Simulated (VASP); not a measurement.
**Li8Nb8CuO24 (a cell with a defect): single point with PBE**

System: Li8Nb8CuO24 (a cell with a defect).

```
CELL_PARAMETERS angstrom
2.59495 1.49820 4.67222
-5.18990 2.99639 9.34445
0.00000 -5.99278 9.34445
ATOMIC_POSITIONS crystal
Li 0.73522 0.36482 0.36922
Li 0.18238 0.07132 0.10858
Li 0.73123 0.35890 0.86298
Li 0.21741 0.11324 0.61165
Li 0.72471 0.85912 0.36280
Li 0.22147 0.60663 0.11783
Li 0.71903 0.86174 0.86369
Li 0.21815 0.61136 0.61212
Nb 0.99253 0.50447 0.50437
Nb 0.52309 0.24794 0.26479
Nb 0.99223 0.51492 0.00503
Nb 0.49137 0.25162 0.75601
Nb 0.00083 0.99944 0.51396
Nb 0.49508 0.74832 0.26138
Nb 0.99577 0.99704 0.99858
Nb 0.51441 0.74545 0.75356
O 0.28467 0.32281 0.44400
O 0.65268 0.44684 0.13930
O 0.91927 0.14174 0.31159
O 0.40460 0.06840 0.39627
O 0.78200 0.19083 0.07380
O 0.15505 0.39204 0.19724
O 0.27911 0.33146 0.93123
O 0.64186 0.44557 0.63251
O 0.88837 0.13821 0.81815
O 0.38056 0.06941 0.88968
O 0.78242 0.19182 0.57283
O 0.13874 0.38732 0.69367
O 0.27703 0.82565 0.43775
O 0.61996 0.95419 0.13574
O 0.88828 0.64159 0.31891
O 0.39461 0.56782 0.38997
O 0.78499 0.69737 0.06806
O 0.14275 0.87913 0.19196
O 0.27122 0.81938 0.94205
O 0.64427 0.94558 0.63815
O 0.89053 0.64389 0.81911
O 0.40508 0.56664 0.88779
O 0.78757 0.69382 0.56807
O 0.15136 0.88240 0.69248
Cu 0.32009 0.19959 0.13928
```

| Item | Value |
| --- | --- |
| Program | VASP 6.6.1 |
| Task | single point |
| Functional | PBE |
| Potentials or basis | VASP PAW PBE potentials, release 64 (Li_sv, Nb_sv, O, Cu) |
| Cutoff | 520 eV |
| k mesh | 1 × 1 × 1, shifted |
| Occupations | fermi-dirac, width 0.01 eV |
| Spin | collinear spin |
| Fixed moment | 1 μB |
| Dipole correction | no |
| Further INCAR settings | LREAL = Auto; ALGO = Normal; EDIFF = 1e-06; NBANDS = 172 |

```json
{
 "Largest force": "0.047 eV/Å",
 "Net moment": "1.00 μB per cell",
 "Site moments": "Li +0.00; Nb +0.11, +0.09, +0.10, +0.17, +0.13, +0.06, +0.12 (each value once); O -0.01, -0.00, +0.00 (each value once); Cu +0.00 μB",
 "Valence electrons inside the program's atomic spheres": "Li 2.06, 2.11 (each value once); Nb 10.42, 10.41, 10.40, 10.46 (each value once); O 5.07, 5.05, 5.04, 5.06, 5.08 (each value once); Cu 9.99"
}
```

Forces on the atoms (eV/Å):
```
Li  -0.001  0.003 -0.005
Li  -0.008  0.009  0.022
Li   0.001 -0.003 -0.005
Li   0.002  0.003 -0.005
Li   0.000  0.001 -0.004
Li   0.001  0.002 -0.004
Li   0.000  0.002 -0.004
Li  -0.001  0.003 -0.005
Nb   0.004  0.007  0.022
Nb  -0.011  0.001  0.030
Nb   0.002  0.013  0.021
Nb  -0.008  0.001  0.021
Nb   0.011  0.006  0.017
Nb  -0.001  0.013  0.029
Nb   0.008 -0.008  0.018
Nb  -0.006  0.004  0.022
O   -0.010  0.012 -0.008
O    0.013 -0.005 -0.009
O   -0.008 -0.026 -0.014
O   -0.009  0.000 -0.009
O    0.003 -0.006  0.005
O   -0.002  0.007  0.018
O   -0.015  0.036 -0.026
O    0.011 -0.004 -0.009
O   -0.012 -0.008 -0.008
O   -0.011  0.005 -0.004
O    0.002 -0.015 -0.001
O    0.005  0.015 -0.007
O   -0.009  0.011 -0.007
O    0.014 -0.005 -0.014
O   -0.003 -0.016 -0.007
O   -0.015 -0.008 -0.011
O    0.005 -0.016 -0.005
O    0.019 -0.002 -0.014
O   -0.001  0.009 -0.010
O    0.013 -0.005 -0.008
O   -0.010 -0.010 -0.005
O   -0.013 -0.002 -0.006
O    0.008 -0.011 -0.005
O    0.010  0.011 -0.006
Cu   0.024 -0.023  0.000
```

It took 17 min on 1 thread of Intel(R) Xeon(R) Platinum 8259CL CPU @ 2.50GHz (Skylake/Cascade Lake), on a shared host, peak memory 0.91 GiB.

Caveat: the k points lie up to 1.14 Å⁻¹ apart, too coarse for converged energies, forces and pressures; the total moment is fixed, so each spin has its own Fermi level and the state may be an excited one.
